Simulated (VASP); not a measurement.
# Cd4N in VASP: notebook

The runs below take Cd4N through single point, with LDA.

Everything below comes from runs of VASP 6.6.1. Logs are shortened: lines on timing, memory, paths and dates and some standing lists are left out, and cuts for length are marked.

## Step 1: The cell of the first run

The cell holds a slab with vacuum, 5 atoms: a = 2.979 Å, b = 2.979 Å, c = 27.426 Å, α = 90.00°, β = 90.00°, γ = 120.00°.

## Step 2: Single point, LDA

File INCAR:

```
ALGO = Normal
DIPOL = 0.5 0.5 0.511
EDIFF = 1E-6
ENCUT = 520
GGA_COMPAT = F
IDIPOL = 3
ISIF = 2
ISMEAR = 0
LASPH = T
LCHARG = T
LDIPOL = T
LELF = T
LREAL = F
LVACPOTAV = T
LVHAR = T
LWAVE = F
NBANDS = 34
NELM = 120
NELMDL = -8
PREC = Accurate
SIGMA = 0.1
```

File KPOINTS:

```
k-points
0
Gamma
  7 7 1
```

File POSCAR:

```
Cd4N
1.0
    2.9788700000      0.0000000000      0.0000000000
   -1.4894400000      2.5797800000      0.0000000000
    0.0000000000      0.0000000000     27.4264750000
Cd N
4 1
Direct
    0.3333333333      0.6666666667      0.3135656332
    0.6666666667      0.3333333333      0.4159785390
    0.3333333333      0.6666666667      0.5183914448
    0.6666666667      0.3333333333      0.6208043505
    0.6666666667      0.3333333333      0.6864343668
```

Potentials or basis: VASP PAW LDA potentials, release 64 (Cd, N).

The run is started by

```sh
> cat potpaw_LDA.64/Cd/POTCAR potpaw_LDA.64/N/POTCAR > POTCAR
> mpirun -np 1 vasp_std > vasp.out
```

OUTCAR:

```text
EDIFF = 1E-6
   ENCUT = 520
   ISIF = 2
   ISMEAR = 0
   LASPH = T
   LREAL = F
   NELM = 120
   NELMDL = -8
   PREC = Accurate

 ion  position               nearest neighbor table
   1  0.333  0.667  0.314-   2 3.29   2 3.29   2 3.29
   2  0.667  0.333  0.416-   1 3.29   3 3.29   1 3.29   3 3.29   1 3.29   3 3.29
   3  0.333  0.667  0.518-   4 3.29   2 3.29   4 3.29   2 3.29   4 3.29   2 3.29
   4  0.667  0.333  0.621-   5 1.80   3 3.29   3 3.29   3 3.29
   5  0.667  0.333  0.686-   4 1.80

  LATTYP: Found a hexagonal cell.
 ALAT       =     2.9788700000
 C/A-ratio  =     9.2070063480

  Lattice vectors:

 A1 = (   2.9788700000,   0.0000000000,   0.0000000000)
 A2 = (  -1.4894400000,   2.5797800000,   0.0000000000)
 A3 = (   0.0000000000,   0.0000000000,  27.4264750000)

Analysis of symmetry for initial positions (statically):
=====================================================================
 Subroutine PRICEL returns:
 Original cell was already a primitive cell.

 Routine SETGRP: Setting up the symmetry group for a
 hexagonal supercell.

 Subroutine GETGRP returns: Found  6 space group operations
 (whereof  6 operations were pure point group operations)
 out of a pool of 24 trial point group operations.

The static configuration has the point symmetry C_3v.

Analysis of symmetry for dynamics (positions and initial velocities):
=====================================================================
 Subroutine PRICEL returns:
 Original cell was already a primitive cell.

 Routine SETGRP: Setting up the symmetry group for a
 hexagonal supercell.

 Subroutine GETGRP returns: Found  6 space group operations
 (whereof  6 operations were pure point group operations)
 out of a pool of 24 trial point group operations.

The dynamic configuration has the point symmetry C_3v.

 Subroutine INISYM returns: Found  6 space group operations
 (whereof  6 operations are pure point group operations),
 and found     1 'primitive' translations

----------------------------------------------------------------------------------------

                                     Primitive cell

  volume of cell :     210.7678

  direct lattice vectors                    reciprocal lattice vectors
     2.978870000  0.000000000  0.000000000     0.335697765  0.193815627  0.000000000
    -1.489440000  2.579780000  0.000000000     0.000000000  0.387629953  0.000000000
     0.000000000  0.000000000 27.426475000     0.000000000  0.000000000  0.036461120

  length of vectors
     2.978870000  2.978875016 27.426475000     0.387630606  0.387629953  0.036461120

  position of ions in fractional coordinates (direct lattice)
     0.333333333  0.666666667  0.313565633
     0.666666667  0.333333333  0.415978539
     0.333333333  0.666666667  0.518391445
     0.666666667  0.333333333  0.620804351
     0.666666667  0.333333333  0.686434367

  ion indices of the primitive-cell ions
   primitive index   ion index
                 1           1
                 2           2
                 3           3
                 4           4
                 5           5

----------------------------------------------------------------------------------------

 KPOINTS: k-points

Automatic generation of k-mesh.
 Grid dimensions read from file:
 generate k-points for:    7    7    1

 Generating k-lattice:

  Cartesian coordinates                     Fractional coordinates (reciprocal lattice)
     0.047956824  0.027687947  0.000000000     0.142857143  0.000000000  0.000000000
     0.000000000  0.055375708  0.000000000     0.000000000  0.142857143  0.000000000
     0.000000000  0.000000000  0.036461120     0.000000000  0.000000000  1.000000000

  Length of vectors
     0.055375801  0.055375708  0.036461120

  Shift w.r.t. Gamma in fractional coordinates (k-lattice)
     0.000000000  0.000000000  0.000000000

 Subroutine IBZKPT returns following result:
 ===========================================

 Found      8 irreducible k-points:

 Following reciprocal coordinates:
            Coordinates               Weight
  0.000000  0.000000  0.000000      1.000000
  0.142857  0.000000  0.000000      6.000000
  0.285714  0.000000  0.000000      6.000000
  0.428571  0.000000  0.000000      6.000000
  0.142857  0.142857  0.000000      6.000000
  0.285714  0.142857  0.000000     12.000000
  0.428571  0.142857  0.000000      6.000000
  0.285714  0.285714  0.000000      6.000000
   k-points           NKPTS =      8   k-points in BZ     NKDIM =      8   number of bands    NBANDS=     34
   number of dos      NEDOS =    301   number of ions     NIONS =      5
   total plane-waves  NPLWV = 120960
   dimension x,y,z NGX =    24 NGY =   24 NGZ =  210
   dimension x,y,z NGXF=    48 NGYF=   48 NGZF=  420
   ions per type =               4   1
   NGX,Y,Z   is equivalent  to a cutoff of  13.39, 13.39, 12.73 a.u.
   NGXF,Y,Z  is equivalent  to a cutoff of  26.79, 26.79, 25.46 a.u.
 SYSTEM =  unknown system
   PREC   = accura    normal or accurate (medium, high low for compatibility)
   ISTART =      0    job   : 0-new  1-cont  2-samecut
   ICHARG =      2    charge: 1-file 2-atom 10-const
   ISPIN  =      1    spin polarized calculation?
   LNONCOLLINEAR =      F non collinear calculations
   LSORBIT =      F    spin-orbit coupling
   LASPH  =      T    aspherical Exc in radial PAW
   ENCUT  =  520.0 eV  38.22 Ry    6.18 a.u.   5.54  5.54 51.00*2*pi/ulx,y,z
   NELM   =    120;   NELMIN=  2; NELMDL= -8     # of ELM steps
   EDIFF  = 0.1E-05   stopping-criterion for ELM
   LREAL  =      F    real-space projection
   EDIFFG = 0.1E-04   stopping-criterion for IOM
   NSW    =      0    number of steps for IOM
   IBRION =     -1    ionic relax: 0-MD 1-quasi-New 2-CG
   NFREE  =      0    steps in history (QN), initial steepest desc. (CG)
   ISIF   =      2    stress and relaxation
   ISYM   =      2    0-nonsym 1-usesym 2-fastsym
   POTIM  = 0.5000    time-step for ionic-motion
   TEBEG  =    0.0;   TEEND  =   0.0 temperature during run
   PSTRESS=    0.0 pullay stress
   NELECT =      53.0000    total number of electrons
   NUPDOWN=      -1.0000    fix difference up-down
   EMIN   =  10.00;   EMAX   =-10.00  energy-range for DOS
   EFERMI =   0.00;   METHOD = LEGACY
   ISMEAR =     0;   SIGMA  =   0.10  broadening in eV -4-tet -1-fermi 0-gaus
   EFERMI_NEDOS =   21; number of points for ismear=-14 and -15
   IALGO  =     38    algorithm
   IMIX   =      4    mixing-type and parameters
     AMIX     =   0.40;   BMIX     =  1.00
     AMIX_MAG =   1.60;   BMIX_MAG =  1.00
  volume/ion in A,a.u.               =      42.15       284.47
  Fermi-wavevector in a.u.,A,eV,Ry     =   1.033313  1.952679 14.527437  1.067737
  Thomas-Fermi vector in A             =   2.167554
   LORBIT       =      0    0 simple, 1 ext, 2 COOP (PROOUT), +10 PAW based schemes
   GGA     = CA    functional components
   LHFCALC =     F    Hartree Fock is set to
   AEXX    =    0.0000 exact exchange contribution
   IVDW    =     0    specifies the selected vdW correction
   LEPSILON=     F    determine dielectric tensor
   LRPA    =     F    only Hartree local field effects (RPA)
 non-spin polarized calculation
 Gauss-broadening in eV      SIGMA  =   0.10
  energy-cutoff  :      520.00
  volume of cell :      210.77
 maximum number of plane-waves:      5777
 NGX is ok and might be reduce to    24

 dipolmoment           0.000000      0.000000     -0.000004 electrons x Angstroem

 number of electron      52.9999993 magnetization

 dipolmoment           0.000000      0.000000      0.182699 electrons x Angstroem

 Free energy of the ion-electron system (eV)
  ---------------------------------------------------
  ext. energy  EPLUGINS =         0.00000000
  ---------------------------------------------------
  free energy    TOTEN  =        -8.82191331 eV

  energy without entropy =       -8.80350165  energy(sigma->0) =       -8.81270748

 E-fermi :  -2.3650     XC(G=0):  -5.6740

 val. band max:       -2.5565308240   @ k =   0.4286   0.1429   0.0000
 cond. band min:      -2.3579521732   @ k =   0.2857   0.1429   0.0000
 fundamental gap:      0.1985786509
 Fermi energy:        -2.3650062240

 k-point     1 :       0.0000    0.0000    0.0000
  band No.  band energies     occupation
      1     -16.8355      2.00000
      2     -12.1874      2.00000
      3     -12.0785      2.00000
      4     -11.9983      2.00000
      5     -11.8870      2.00000
      6     -11.5932      2.00000
[... 26 lines left out ...]
     33       4.1448      0.00000
     34       5.5805      0.00000

 k-point     2 :       0.1429    0.0000    0.0000
  band No.  band energies     occupation
      1     -16.7042      2.00000
      2     -12.0148      2.00000
      3     -11.9023      2.00000
      4     -11.8155      2.00000
      5     -11.7284      2.00000
      6     -11.6558      2.00000
[... 26 lines left out ...]
     33       4.6127      0.00000
     34       6.0943      0.00000

 k-point     3 :       0.2857    0.0000    0.0000
  band No.  band energies     occupation
      1     -16.3920      2.00000
      2     -12.1081      2.00000
      3     -12.0197      2.00000
      4     -11.9709      2.00000
      5     -11.8392      2.00000
      6     -11.8166      2.00000
[... 26 lines left out ...]
     33       3.7067      0.00000
     34       4.6974      0.00000

 k-point     4 :       0.4286    0.0000    0.0000
  band No.  band energies     occupation
      1     -16.1202      2.00000
      2     -12.3011      2.00000
      3     -12.2167      2.00000
      4     -12.1767      2.00000
      5     -12.0831      2.00000
      6     -12.0175      2.00000
[... 26 lines left out ...]
     33       2.3344      0.00000
     34       3.9244      0.00000

 k-point     5 :       0.1429    0.1429    0.0000
  band No.  band energies     occupation
      1     -16.4817      2.00000
      2     -11.8380      2.00000
      3     -11.7965      2.00000
      4     -11.7550      2.00000
      5     -11.7127      2.00000
      6     -11.6782      2.00000
[... 26 lines left out ...]
     33       5.2497      0.00000
     34       5.3982      0.00000

 k-point     6 :       0.2857    0.1429    0.0000
  band No.  band energies     occupation
      1     -16.1854      2.00000
      2     -12.0254      2.00000
      3     -11.9828      2.00000
      4     -11.9355      2.00000
      5     -11.8779      2.00000
      6     -11.7902      2.00000
[... 26 lines left out ...]
     33       3.2971      0.00000
     34       3.7891      0.00000

 k-point     7 :       0.4286    0.1429    0.0000
  band No.  band energies     occupation
      1     -16.0454      2.00000
      2     -12.1222      2.00000
      3     -12.0855      2.00000
      4     -12.0279      2.00000
      5     -11.9802      2.00000
      6     -11.8854      2.00000
[... 26 lines left out ...]
     33       2.8310      0.00000
     34       3.3709      0.00000

 k-point     8 :       0.2857    0.2857    0.0000
  band No.  band energies     occupation
      1     -16.0148      2.00000
      2     -11.9546      2.00000
      3     -11.8262      2.00000
      4     -11.7159      2.00000
      5     -11.6754      2.00000
      6     -11.6275      2.00000
[... 26 lines left out ...]
     33       1.5264      0.00000
     34       1.8331      0.00000

------------------------ aborting loop because EDIFF is reached ----------------------------------------

  FORCE on cell =-STRESS in cart. coord.  units (eV):
  Direction    XX          YY          ZZ          XY          YZ          ZX
  --------------------------------------------------------------------------------------
  -------------------------------------------------------------------------------------
  Total       -2.8441038     -2.8441102      8.0953010      0.0000055      0.0000000      0.0000000
  in kB      -21.6198066    -21.6198553     61.5374321      0.0000419      0.0000000      0.0000000
  external PRESSURE =       6.0992568 kB  Pullay stress =       0.0000000 kB

 VOLUME and BASIS-vectors are now :
 -----------------------------------------------------------------------------
  energy-cutoff  :      520.00
  volume of cell :      210.77
      direct lattice vectors                 reciprocal lattice vectors
     2.978870000  0.000000000  0.000000000     0.335697765  0.193815627  0.000000000
    -1.489440000  2.579780000  0.000000000     0.000000000  0.387629953  0.000000000
     0.000000000  0.000000000 27.426475000     0.000000000  0.000000000  0.036461120

 POSITION                                       TOTAL-FORCE (eV/Angst)
 -----------------------------------------------------------------------------------
     -0.00000      1.71985      8.60000        -0.000000      0.000000      0.254510
      1.48943      0.85993     11.40883        -0.000000      0.000000     -0.004270
     -0.00000      1.71985     14.21765         0.000000      0.000000      0.115596
      1.48943      0.85993     17.02647         0.000000      0.000000     -6.195512
      1.48943      0.85993     18.82648        -0.000000      0.000000      5.829676
 -----------------------------------------------------------------------------------
    total drift:                               -0.000002     -0.000001      0.001699

  FREE ENERGIE OF THE ION-ELECTRON SYSTEM (eV)
  ---------------------------------------------------
  free  energy   TOTEN  =        -8.8219133074 eV

  energy  without entropy=       -8.8035016536  energy(sigma->0) =       -8.81270748

 vacuum level on the upper side and lower side of the slab         6.023         1.722
```

Wall time 2.8 min (1 thread of Intel Xeon 8481C, shared host); peak memory 0.28 GiB.

Results:

| Quantity | Value |
| --- | --- |
| Free energy | -8.8219 eV |
| Largest force | 6.196 eV/Å |
| Band gap on the k mesh | zero (an odd number of electrons rules out a gap without spin polarisation) |

Forces on the atoms (eV/Å):
```
Cd   0.000  0.000  0.255
Cd   0.000  0.000 -0.004
Cd   0.000  0.000  0.116
Cd   0.000  0.000 -6.196
N    0.000  0.000  5.830
```

Levels at points of the mesh, in eV from the Fermi level:
| k point | band 23 | band 24 | band 25 | band 26 | band 27 | band 28 | band 29 | band 30 |
| --- | --- | --- | --- | --- | --- | --- | --- | --- |
| (0.00, 0.00, 0.00) | -7.49 | -5.96 | -4.13 | -2.15 | 0.14 | 0.93 | 0.93 | 2.68 |

[end of part 1 of 2]

The gap in the log of VASP goes by the Fermi energy; the results here count the filled bands.